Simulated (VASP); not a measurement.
# Si (P6_3/mmc) in VASP: single point with LDA

Aim: the single point of Si with LDA.

Everything below comes from runs of VASP 6.6.1. Logs are shortened: lines on timing, memory, paths and dates and some standing lists are left out, and cuts for length are marked.

### Step 1. The cell of the first run

It takes space group P6_3/mmc (No. 194, hexagonal). The conventional cell has a = 3.831 Å, b = 3.831 Å, c = 6.333 Å, α = 90.00°, β = 90.00°, γ = 120.00°. Within 3.1 Å of Si (site symmetry 3m) lie 4 Si at 2.35 to 2.37 Å.

This isn't the form of Si at room conditions, which is diamond.

### Step 2. Single point, LDA

Input file INCAR:

```
SYSTEM = Si
ALGO     = Normal         ! electronic algorithm
EDIFF    = 1E-6           ! SCF threshold, eV
ENCUT    = 500            ! plane-wave cutoff, eV
GGA      = CA             ! functional
GGA_COMPAT= .False.      
ISIF     = 2              ! what is computed and relaxed
ISMEAR   = -1             ! smearing method
LASPH    = .True.         ! aspherical terms in the spheres
LCHARG   = .True.         ! write CHGCAR
LELF     = .True.         ! ELF
LREAL    = .False.        ! projectors in reciprocal space
LVHAR    = .True.       
LWAVE    = .False.        ! write WAVECAR
NBANDS   = 16             ! bands
NELM     = 120            ! most SCF steps
PREC     = Accurate       ! precision mode
SIGMA    = 0.3            ! smearing width, eV
```

Input file KPOINTS:

```
Automatic mesh
0
Gamma
  7 7 4
  0 0 0.5
```

Input file POSCAR:

```
Si
1.0
    3.8313170000      0.0000000000      0.0000000000
   -1.9156590000      3.3180180000      0.0000000000
    0.0000000000      0.0000000000      6.3326220000
Si
4
Direct
    0.3333333333      0.6666666667      0.0630090000
    0.6666666667      0.3333333333      0.5630100000
    0.3333333333      0.6666666667      0.4369910000
    0.6666666667      0.3333333333      0.9369900000
```

Potentials or basis: VASP PAW LDA potentials, release 64 (Si).

On the command line:

```
cat potpaw_LDA.64/Si/POTCAR > POTCAR
mpirun -np 1 vasp_std > vasp.out
```

OUTCAR:

```text
SYSTEM = Si
   EDIFF = 1E-6
   ENCUT = 500
   GGA = CA
   ISIF = 2
   ISMEAR = -1
   LASPH = .True.
   LREAL = .False.
   NELM = 120
   PREC = Accurate

 ion  position               nearest neighbor table
   1  0.333  0.667  0.063-   4 2.35   4 2.35   4 2.35   3 2.37
   2  0.667  0.333  0.563-   3 2.35   3 2.35   3 2.35   4 2.37
   3  0.333  0.667  0.437-   2 2.35   2 2.35   2 2.35   1 2.37
   4  0.667  0.333  0.937-   1 2.35   1 2.35   1 2.35   2 2.37

  LATTYP: Found a hexagonal cell.
 ALAT       =     3.8313170000
 C/A-ratio  =     1.6528577510

  Lattice vectors:

 A1 = (   3.8313170000,   0.0000000000,   0.0000000000)
 A2 = (  -1.9156590000,   3.3180180000,   0.0000000000)
 A3 = (   0.0000000000,   0.0000000000,   6.3326220000)

Analysis of symmetry for initial positions (statically):
=====================================================================
 Subroutine PRICEL returns:
 Original cell was already a primitive cell.

 Routine SETGRP: Setting up the symmetry group for a
 hexagonal supercell.

 Subroutine GETGRP returns: Found 24 space group operations
 (whereof 12 operations were pure point group operations)
 out of a pool of 24 trial point group operations.

The static configuration has the point symmetry D_3d.
 The point group associated with its full space group is D_6h.

Analysis of symmetry for dynamics (positions and initial velocities):
=====================================================================
 Subroutine PRICEL returns:
 Original cell was already a primitive cell.

 Routine SETGRP: Setting up the symmetry group for a
 hexagonal supercell.

 Subroutine GETGRP returns: Found 24 space group operations
 (whereof 12 operations were pure point group operations)
 out of a pool of 24 trial point group operations.

The dynamic configuration has the point symmetry D_3d.
 The point group associated with its full space group is D_6h.

 Subroutine INISYM returns: Found 24 space group operations
 (whereof 12 operations are pure point group operations),
 and found     1 'primitive' translations

----------------------------------------------------------------------------------------

                                     Primitive cell

  volume of cell :      80.5027

  direct lattice vectors                    reciprocal lattice vectors
     3.831317000  0.000000000  0.000000000     0.261006855  0.150692411  0.000000000
    -1.915659000  3.318018000  0.000000000     0.000000000  0.301384742  0.000000000
     0.000000000  0.000000000  6.332622000     0.000000000  0.000000000  0.157912473

  length of vectors
[... 80 lines left out ...]
   NSW    =      0    number of steps for IOM
   IBRION =     -1    ionic relax: 0-MD 1-quasi-New 2-CG
   NFREE  =      0    steps in history (QN), initial steepest desc. (CG)
   ISIF   =      2    stress and relaxation
   ISYM   =      2    0-nonsym 1-usesym 2-fastsym
   POTIM  = 0.5000    time-step for ionic-motion
   TEBEG  =    0.0;   TEEND  =   0.0 temperature during run
   PSTRESS=    0.0 pullay stress
   NELECT =      16.0000    total number of electrons
   NUPDOWN=      -1.0000    fix difference up-down
   EMIN   =  10.00;   EMAX   =-10.00  energy-range for DOS
   EFERMI =   0.00;   METHOD = LEGACY
   ISMEAR =    -1;   SIGMA  =   0.30  broadening in eV -4-tet -1-fermi 0-gaus
   EFERMI_NEDOS =   21; number of points for ismear=-14 and -15
   IALGO  =     38    algorithm
   IMIX   =      4    mixing-type and parameters
     AMIX     =   0.40;   BMIX     =  1.00
     AMIX_MAG =   1.60;   BMIX_MAG =  1.00
  volume/ion in A,a.u.               =      20.13       135.81
  Fermi-wavevector in a.u.,A,eV,Ry     =   0.955384  1.805414 12.418838  0.912759
  Thomas-Fermi vector in A             =   2.084217
   LORBIT       =      0    0 simple, 1 ext, 2 COOP (PROOUT), +10 PAW based schemes
   GGA     = CA    functional components
   LHFCALC =     F    Hartree Fock is set to
   AEXX    =    0.0000 exact exchange contribution
   IVDW    =     0    specifies the selected vdW correction
   LEPSILON=     F    determine dielectric tensor
   LRPA    =     F    only Hartree local field effects (RPA)
 non-spin polarized calculation
  energy-cutoff  :      500.00
  volume of cell :       80.50
 maximum number of plane-waves:      2057
 NGX is ok and might be reduce to    28

 number of electron      15.9999999 magnetization

 Free energy of the ion-electron system (eV)
  ---------------------------------------------------
  ext. energy  EPLUGINS =         0.00000000
  ---------------------------------------------------
  free energy    TOTEN  =       -23.82261437 eV

  energy without entropy =      -23.67562051  energy(sigma->0) =      -23.74911744

 E-fermi :   5.9363     XC(G=0):  -9.5867

 val. band max:        5.8555762083   @ k =   0.0000   0.0000   0.1250
 cond. band min:       6.3855311394   @ k =   0.4286  -0.0000   0.1250
 fundamental gap:      0.5299549311
 Fermi energy:         5.9363224568

 k-point     1 :       0.0000    0.0000    0.1250
  band No.  band energies     occupation
      1      -6.1792      2.00000
      2      -4.1392      2.00000
      3      -0.9817      2.00000
      4       4.4810      1.98448
      5       4.4810      1.98448
      6       5.0693      1.89470
[... 281 lines left out ...]
      3      -1.4329      2.00000
      4      -0.8636      2.00000
      5       1.3686      2.00000
      6       2.0230      2.00000
[... 8 lines left out ...]
     15      11.7283      0.00000
     16      11.9636      0.00000

------------------------ aborting loop because EDIFF is reached ----------------------------------------

  FORCE on cell =-STRESS in cart. coord.  units (eV):
  Direction    XX          YY          ZZ          XY          YZ          ZX
  --------------------------------------------------------------------------------------
  -------------------------------------------------------------------------------------
  Total       -0.9595827     -0.9595828     -1.1024671      0.0000001      0.0000000      0.0000000
  in kB      -19.0977675    -19.0977692    -21.9414765      0.0000029      0.0000000      0.0000000
  external PRESSURE =     -20.0456711 kB  Pullay stress =       0.0000000 kB

 VOLUME and BASIS-vectors are now :
 -----------------------------------------------------------------------------
  energy-cutoff  :      500.00
  volume of cell :       80.50
      direct lattice vectors                 reciprocal lattice vectors
     3.831317000  0.000000000  0.000000000     0.261006855  0.150692411  0.000000000
    -1.915659000  3.318018000  0.000000000     0.000000000  0.301384742  0.000000000
     0.000000000  0.000000000  6.332622000     0.000000000  0.000000000  0.157912473

 POSITION                                       TOTAL-FORCE (eV/Angst)
 -----------------------------------------------------------------------------------
     -0.00000      2.21201      0.39901        -0.000000      0.000000      0.025536
      1.91566      1.10601      3.56533        -0.000000     -0.000000      0.025536
     -0.00000      2.21201      2.76730        -0.000000      0.000000     -0.025536
      1.91566      1.10601      5.93360         0.000000      0.000000     -0.025536
 -----------------------------------------------------------------------------------
    total drift:                               -0.000000      0.000000     -0.000368

  FREE ENERGIE OF THE ION-ELECTRON SYSTEM (eV)
  ---------------------------------------------------
  free  energy   TOTEN  =       -23.8226143653 eV

  energy  without entropy=      -23.6756205134  energy(sigma->0) =      -23.74911744
```

OSZICAR:

```text
N       E                     dE             d eps       ncg     rms          rms(c)
DAV:   1     0.219782504594E+02    0.21978E+02   -0.58444E+03   512   0.797E+02
DAV:   2    -0.225471971729E+02   -0.44525E+02   -0.41087E+02   712   0.118E+02
DAV:   3    -0.243025719931E+02   -0.17554E+01   -0.17402E+01   672   0.220E+01
DAV:   4    -0.243245496136E+02   -0.21978E-01   -0.21966E-01   672   0.318E+00
DAV:   5    -0.243249610445E+02   -0.41143E-03   -0.41142E-03   680   0.408E-01    0.701E+00
DAV:   6    -0.239785841488E+02    0.34638E+00   -0.13630E-01   608   0.170E+00    0.419E+00
DAV:   7    -0.238226605278E+02    0.15592E+00   -0.25940E-01   624   0.238E+00    0.290E-01
DAV:   8    -0.238226965152E+02   -0.35987E-04   -0.21370E-02   592   0.750E-01    0.105E-01
DAV:   9    -0.238225853154E+02    0.11120E-03   -0.68165E-04   704   0.140E-01    0.844E-02
DAV:  10    -0.238226162883E+02   -0.30973E-04   -0.63153E-05   648   0.434E-02    0.438E-02
DAV:  11    -0.238226143234E+02    0.19649E-05   -0.51463E-06   672   0.120E-02    0.531E-03
DAV:  12    -0.238226143653E+02   -0.41872E-07   -0.25064E-07   392   0.285E-03
   1 F= -.23822614E+02 E0= -.23749117E+02  d E =-.146994E+00
```

stdout:

```text
POSCAR found type information on POSCAR Si
 POSCAR found :  1 types and       4 ions
 scaLAPACK will be used
 LDA part: xc-table for (Slater(with rela. corr.)+CA(PZ))
 , standard interpolation
 POSCAR, INCAR and KPOINTS ok, starting setup
 FFT: planning ... GRIDC
 FFT: planning ... GRID_SOFT
 FFT: planning ... GRID
 WAVECAR not read
 entering main loop
```

Wall time 13 s (1 thread of Intel Xeon 8481C, shared host); peak memory 0.15 GiB.

Results:

```
Free energy            : -23.8226 eV
Pressure               : -2.0 GPa
Largest force          : 0.026 eV/Å
Band gap on the k mesh : 0.53 eV (least direct gap 1.08 eV)
```

Forces in eV/Å, atoms in the order of the input:
```
Si   0.000  0.000  0.026
Si   0.000  0.000  0.026
Si   0.000  0.000 -0.026
Si   0.000  0.000 -0.026
```

Stress tensor (GPa, compression positive):
```
-1.91  0.00  0.00
 0.00 -1.91  0.00
 0.00  0.00 -2.19
```

Caveat: so wide a smearing shifts energies and pressures; a shifted mesh leaves out Γ, where band edges can lie. A k mesh can miss the band edges.
